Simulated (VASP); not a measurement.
# HfFe3Si2 in VASP: single point with PBE

Aim: the single point of HfFe3Si2 with PBE.

All numbers are computed with VASP 6.6.1; they aren't measurements. Logs are shortened: lines on timing, memory, paths and dates and some standing lists are left out, and cuts for length are marked.

## 1. The cell of the first run

The typed cell holds 6 atoms: a = 5.401 Å, b = 5.401 Å, c = 3.205 Å, α = 90.00°, β = 90.00°, γ = 60.00°.

## 2. Single point, PBE

File POSCAR:

```
HfFe3Si2
1.0
    2.7007240000      4.6777860000      0.0000000000
   -2.7007240000      4.6777860000      0.0000000000
    0.0000000000      0.0000000000      3.2049370000
Hf Fe Si
1 3 2
Direct
    0.0000000000      0.0000000000      0.0000000000
    0.5000000000      0.5000000000      0.5000000000
    0.5000000000      0.0000000000      0.5000000000
    0.0000000000      0.5000000000      0.5000000000
    0.3333000000      0.3334000000      0.0000000000
    0.6666000000      0.6667000000      0.0000000000
```

File INCAR.step1:

```
PREC     = Accurate       # precision mode
ENCUT    = 520            # plane-wave cutoff, eV
EDIFF    = 1E-6           # SCF threshold, eV
ISMEAR   = -1             # smearing method
SIGMA    = 0.0234         # smearing width, eV
LREAL    = F              # projectors in reciprocal space
LASPH    = T              # aspherical terms in the spheres
NELM     = 100            # most SCF steps
ALGO     = Normal         # electronic algorithm
ISIF     = 2              # what is computed and relaxed
LWAVE    = F              # write WAVECAR
LCHARG   = T              # write CHGCAR
LMAXMIX  = 4              # l up to which the mixer works
GGA      = PE             # functional
NBANDS   = 30             # bands
```

File KPOINTS.step1:

```
Automatic mesh
0
Gamma
  7 7 10
```

File INCAR.step2:

```
PREC     = Accurate       # precision mode
ENCUT    = 520            # plane-wave cutoff, eV
EDIFF    = 1E-6           # SCF threshold, eV
ISMEAR   = -5             # smearing method
SIGMA    = 0.0234         # smearing width, eV
LREAL    = F              # projectors in reciprocal space
LASPH    = T              # aspherical terms in the spheres
NELM     = 100            # most SCF steps
ALGO     = Normal         # electronic algorithm
ISIF     = 2              # what is computed and relaxed
LWAVE    = F              # write WAVECAR
LCHARG   = F              # write CHGCAR
LMAXMIX  = 4              # l up to which the mixer works
GGA      = PE             # functional
LORBIT   = 11             # projections on sites
NEDOS    = 2001           # points of the DOS
ICHARG   = 11             # starting density
```

File KPOINTS.step2:

```
Automatic mesh
0
Gamma
  11 11 15
```

Potentials or basis: VASP PAW PBE potentials, release 64 (Hf_pv, Fe, Si).

Started as:

```bash
$ cat potpaw_PBE.64/Hf_pv/POTCAR potpaw_PBE.64/Fe/POTCAR potpaw_PBE.64/Si/POTCAR > POTCAR
$ cp INCAR.step1 INCAR
$ cp KPOINTS.step1 KPOINTS
$ mpirun -np 1 vasp_std > vasp.out
$ cp INCAR.step2 INCAR
$ cp KPOINTS.step2 KPOINTS
$ mpirun -np 1 vasp_std > vasp.out
```

OUTCAR:

```text
PREC = Accurate
   ENCUT = 520
   EDIFF = 1E-6
   ISMEAR = -5
   LREAL = F
   LASPH = T
   NELM = 100
   ISIF = 2
   GGA = PE
   LORBIT = 11
   ICHARG = 11

 ion  position               nearest neighbor table
   1  0.000  0.000  0.000-   6 3.12   5 3.12   6 3.12   5 3.12   6 3.12   5 3.12   3 3.14   4 3.14
                             4 3.14   3 3.14   4 3.14   3 3.14   4 3.14   3 3.14   2 3.14   2 3.14
   2  0.500  0.500  0.500-   5 2.24   6 2.24   5 2.24   6 2.24   3 2.70   4 2.70   3 2.70   4 2.70
                             1 3.14   1 3.14   1 3.14   1 3.14
   3  0.500  0.000  0.500-   6 2.24   6 2.24   5 2.24   5 2.24   2 2.70   2 2.70   4 2.70   4 2.70
                             1 3.14   1 3.14   1 3.14   1 3.14
   4  0.000  0.500  0.500-   5 2.24   5 2.24   6 2.24   6 2.24   2 2.70   2 2.70   3 2.70   3 2.70
                             1 3.14   1 3.14   1 3.14   1 3.14
   5  0.333  0.333  0.000-   2 2.24   2 2.24   4 2.24   4 2.24   3 2.24   3 2.24   6 3.12   1 3.12
                             1 3.12   6 3.12   6 3.12   1 3.12
   6  0.667  0.667  0.000-   2 2.24   2 2.24   3 2.24   3 2.24   4 2.24   4 2.24   5 3.12   1 3.12
                             1 3.12   5 3.12   5 3.12   1 3.12

  LATTYP: Found a hexagonal cell.
 ALAT       =     5.4014435095
 C/A-ratio  =     0.5933482400

  Lattice vectors:

 A1 = (   2.7007240000,  -4.6777860000,   0.0000000000)
 A2 = (   2.7007240000,   4.6777860000,   0.0000000000)
 A3 = (   0.0000000000,   0.0000000000,   3.2049370000)

Analysis of symmetry for initial positions (statically):
=====================================================================
 Subroutine PRICEL returns:
 Original cell was already a primitive cell.

 Routine SETGRP: Setting up the symmetry group for a
 hexagonal supercell.

 Subroutine GETGRP returns: Found  4 space group operations
 (whereof  4 operations were pure point group operations)
 out of a pool of 24 trial point group operations.

The static configuration has the point symmetry C_2v.

Analysis of symmetry for dynamics (positions and initial velocities):
=====================================================================
 Subroutine PRICEL returns:
 Original cell was already a primitive cell.

 Routine SETGRP: Setting up the symmetry group for a
 hexagonal supercell.

 Subroutine GETGRP returns: Found  4 space group operations
 (whereof  4 operations were pure point group operations)
 out of a pool of 24 trial point group operations.

The dynamic configuration has the point symmetry C_2v.

 Subroutine INISYM returns: Found  4 space group operations
 (whereof  4 operations are pure point group operations),
 and found     1 'primitive' translations

----------------------------------------------------------------------------------------

                                     Primitive cell

  volume of cell :      80.9786

  direct lattice vectors                    reciprocal lattice vectors
     2.700724000  4.677786000  0.000000000     0.185135541  0.106888173  0.000000000
    -2.700724000  4.677786000  0.000000000    -0.185135541  0.106888173  0.000000000
     0.000000000  0.000000000  3.204937000     0.000000000  0.000000000  0.312018614

  length of vectors
     5.401443509  5.401443509  3.204937000     0.213776169  0.213776169  0.312018614

  position of ions in fractional coordinates (direct lattice)
     0.000000000  0.000000000  0.000000000
     0.500000000  0.500000000  0.500000000
     0.500000000  0.000000000  0.500000000
     0.000000000  0.500000000  0.500000000
     0.333300000  0.333400000  0.000000000
     0.666600000  0.666700000  0.000000000

  ion indices of the primitive-cell ions
   primitive index   ion index
                 1           1
                 2           2
                 3           3
                 4           4
                 5           5
                 6           6

----------------------------------------------------------------------------------------

 KPOINTS: Automatic mesh

Automatic generation of k-mesh.
 Grid dimensions read from file:
 generate k-points for:   11   11   15

 Generating k-lattice:

  Cartesian coordinates                     Fractional coordinates (reciprocal lattice)
     0.016830504  0.009717107  0.000000000     0.090909091  0.000000000  0.000000000
    -0.016830504  0.009717107  0.000000000     0.000000000  0.090909091  0.000000000
     0.000000000  0.000000000  0.020801241     0.000000000  0.000000000  0.066666667

  Length of vectors
     0.019434197  0.019434197  0.020801241

  Shift w.r.t. Gamma in fractional coordinates (k-lattice)
     0.000000000  0.000000000  0.000000000

 TETIRR: Found   2727 inequivalent tetrahedra from    10890

 Subroutine IBZKPT returns following result:
 ===========================================

 Found    288 irreducible k-points:

 Following reciprocal coordinates:
            Coordinates               Weight
  0.000000  0.000000  0.000000      1.000000
  0.090909 -0.000000  0.000000      4.000000
  0.090909  0.090909  0.000000      2.000000
  0.181818 -0.000000  0.000000      4.000000
  0.181818  0.181818  0.000000      2.000000
  0.272727  0.000000  0.000000      4.000000
[... 16 lines left out ...]
 -0.454545  0.090909  0.000000      4.000000
  0.454545 -0.454545  0.000000      2.000000
 [... further k-points ...]
   k-points           NKPTS =    288   k-points in BZ     NKDIM =    288   number of bands    NBANDS=     25
   number of dos      NEDOS =   2001   number of ions     NIONS =      6
   total plane-waves  NPLWV =  38400
   dimension x,y,z NGX =    40 NGY =   40 NGZ =   24
   dimension x,y,z NGXF=    80 NGYF=   80 NGZF=   48
   ions per type =               1   3   2
   NGX,Y,Z   is equivalent  to a cutoff of  12.31, 12.31, 12.45 a.u.
   NGXF,Y,Z  is equivalent  to a cutoff of  24.62, 24.62, 24.90 a.u.
 SYSTEM =  unknown system
   PREC   = accura    normal or accurate (medium, high low for compatibility)
   ISTART =      0    job   : 0-new  1-cont  2-samecut
   ICHARG =     11    charge: 1-file 2-atom 10-const
   ISPIN  =      1    spin polarized calculation?
   LNONCOLLINEAR =      F non collinear calculations
   LSORBIT =      F    spin-orbit coupling
   LASPH  =      T    aspherical Exc in radial PAW
   ENCUT  =  520.0 eV  38.22 Ry    6.18 a.u.  10.04 10.04  5.96*2*pi/ulx,y,z
   NELM   =    100;   NELMIN=  2; NELMDL=  0     # of ELM steps
   EDIFF  = 0.1E-05   stopping-criterion for ELM
   LREAL  =      F    real-space projection
   EDIFFG = 0.1E-04   stopping-criterion for IOM
   NSW    =      0    number of steps for IOM
   IBRION =     -1    ionic relax: 0-MD 1-quasi-New 2-CG
   NFREE  =      0    steps in history (QN), initial steepest desc. (CG)
   ISIF   =      2    stress and relaxation
   ISYM   =      2    0-nonsym 1-usesym 2-fastsym
   POTIM  = 0.5000    time-step for ionic-motion
   TEBEG  =    0.0;   TEEND  =   0.0 temperature during run
   PSTRESS=    0.0 pullay stress
   NELECT =      42.0000    total number of electrons
   NUPDOWN=      -1.0000    fix difference up-down
   EMIN   =  10.00;   EMAX   =-10.00  energy-range for DOS
   EFERMI =   0.00;   METHOD = LEGACY
   ISMEAR =    -5;   SIGMA  =   0.02  broadening in eV -4-tet -1-fermi 0-gaus
   EFERMI_NEDOS =   21; number of points for ismear=-14 and -15
   IALGO  =     38    algorithm
   IMIX   =      4    mixing-type and parameters
     AMIX     =   0.40;   BMIX     =  1.00
     AMIX_MAG =   1.60;   BMIX_MAG =  1.00
  volume/ion in A,a.u.               =      13.50        91.08
  Fermi-wavevector in a.u.,A,eV,Ry     =   1.315330  2.485612 23.539329  1.730092
  Thomas-Fermi vector in A             =   2.445520
   LORBIT       =     11    0 simple, 1 ext, 2 COOP (PROOUT), +10 PAW based schemes
   GGA     = PE    functional components
   LHFCALC =     F    Hartree Fock is set to
   AEXX    =    0.0000 exact exchange contribution
   IVDW    =     0    specifies the selected vdW correction
   LEPSILON=     F    determine dielectric tensor
   LRPA    =     F    only Hartree local field effects (RPA)
 non-spin polarized calculation
 Fermi weights with tetrahedron method with Bloechl corrections
  energy-cutoff  :      520.00
  volume of cell :       80.98
 maximum number of plane-waves:      2199

 number of electron      42.0000020 magnetization

 Free energy of the ion-electron system (eV)
  ---------------------------------------------------
  ext. energy  EPLUGINS =         0.00000000
  ---------------------------------------------------
  free energy    TOTEN  =       -47.57357419 eV

  energy without entropy =      -47.57357419  energy(sigma->0) =      -47.57357419

 E-fermi :   7.1183     XC(G=0): -12.1717

 val. band max:        7.1219034538   @ k =   0.1818   0.0909   0.0667
 cond. band min:       7.0924921042   @ k =   0.1818   0.1818   0.3333
 fundamental gap:     -0.0294113496
 Fermi energy:         7.1183044445

 k-point     1 :       0.0000    0.0000    0.0000
  band No.  band energies     occupation
      1     -24.1005      2.00000
      2     -24.1005      2.00000
      3     -23.8861      2.00000
      4      -4.3488      2.00000
      5      -0.0112      2.00000
      6       1.3992      2.00000
[... 17 lines left out ...]
     24       8.5474      0.00000
     25       8.5511      0.00000

 k-point     2 :       0.0909   -0.0000    0.0000
  band No.  band energies     occupation
      1     -24.1008      2.00000
      2     -24.1006      2.00000
      3     -23.8861      2.00000
      4      -4.2951      2.00000
      5      -0.2812      2.00000
      6       1.4162      2.00000
[... 17 lines left out ...]
     24       8.5300      0.00000
     25       8.5590      0.00000
[... 586 lines left out ...]
     24       8.3230      0.00000
     25       9.5290      0.00000

 k-point    24 :       0.4545   -0.4545    0.0000
  band No.  band energies     occupation
      1     -24.1036      2.00000
      2     -24.1016      2.00000
      3     -23.8863      2.00000
      4      -3.1652      2.00000
      5      -2.3726      2.00000
      6       1.2480      2.00000
[... 17 lines left out ...]
     24       8.3230      0.00000
     25       9.5398      0.00000

 [... further k-points ...]

------------------------ aborting loop because EDIFF is reached ----------------------------------------

  FORCE on cell =-STRESS in cart. coord.  units (eV):
  Direction    XX          YY          ZZ          XY          YZ          ZX
  --------------------------------------------------------------------------------------
  -------------------------------------------------------------------------------------
  Total       -5.4219089     -5.4188694      5.5310500      0.0000000      0.0000000      0.0000000
  in kB     -107.2735753   -107.2134369    109.4329538      0.0000000      0.0000000      0.0000000
  external PRESSURE =     -35.0180195 kB  Pullay stress =       0.0000000 kB

 VOLUME and BASIS-vectors are now :
 -----------------------------------------------------------------------------
  energy-cutoff  :      520.00
  volume of cell :       80.98
      direct lattice vectors                 reciprocal lattice vectors
     2.700724000  4.677786000  0.000000000     0.185135541  0.106888173  0.000000000
    -2.700724000  4.677786000  0.000000000    -0.185135541  0.106888173  0.000000000
     0.000000000  0.000000000  3.204937000     0.000000000  0.000000000  0.312018614

 POSITION                                       TOTAL-FORCE (eV/Angst)
 -----------------------------------------------------------------------------------
      0.00000      0.00000      0.00000        -0.000481      0.000000      0.000000
      0.00000      4.67779      1.60247         0.000418      0.000000      0.000000
      1.35036      2.33889      1.60247        -0.002319      0.001582      0.000000
     -1.35036      2.33889      1.60247        -0.002319     -0.001582      0.000000
     -0.00027      3.11868      0.00000         0.002351     -0.001671      0.000000
     -0.00027      6.23689      0.00000         0.002351      0.001671      0.000000
 -----------------------------------------------------------------------------------
    total drift:                                0.000008      0.000000     -0.000000

  FREE ENERGIE OF THE ION-ELECTRON SYSTEM (eV)
  ---------------------------------------------------
  free  energy   TOTEN  =       -47.5735741856 eV

  energy  without entropy=      -47.5735741856  energy(sigma->0) =      -47.57357419

 total charge

# of ion       s       p       d       tot
------------------------------------------
    1        0.288   6.350   1.333   7.970
    2        0.455   0.584   6.545   7.584
    3        0.455   0.584   6.545   7.584
    4        0.455   0.584   6.545   7.584
    5        0.772   0.962   0.000   1.734
    6        0.772   0.962   0.000   1.734
--------------------------------------------------
tot          3.196  10.025  20.968  34.189
```

Wall time 8.1 min (1 thread of Intel Xeon Platinum 8488C (Sapphire Rapids), shared host); peak memory 0.64 GiB.

What came out:

- Valence electrons inside the program's atomic spheres: Hf 7.97; Fe 7.58; Si 1.73

Levels at points of the mesh, in eV from the Fermi level:
| k point | band 18 | band 19 | band 20 | band 21 | band 22 | band 23 | band 24 | band 25 |
| --- | --- | --- | --- | --- | --- | --- | --- | --- |
| (0.00, 0.00, 0.00) | -0.43 | -0.39 | -0.39 | 0.07 | 0.48 | 0.80 | 1.43 | 1.43 |

Caveat: spin-orbit coupling is left out, which moves the levels of the heavy elements; the run has no spin polarisation.
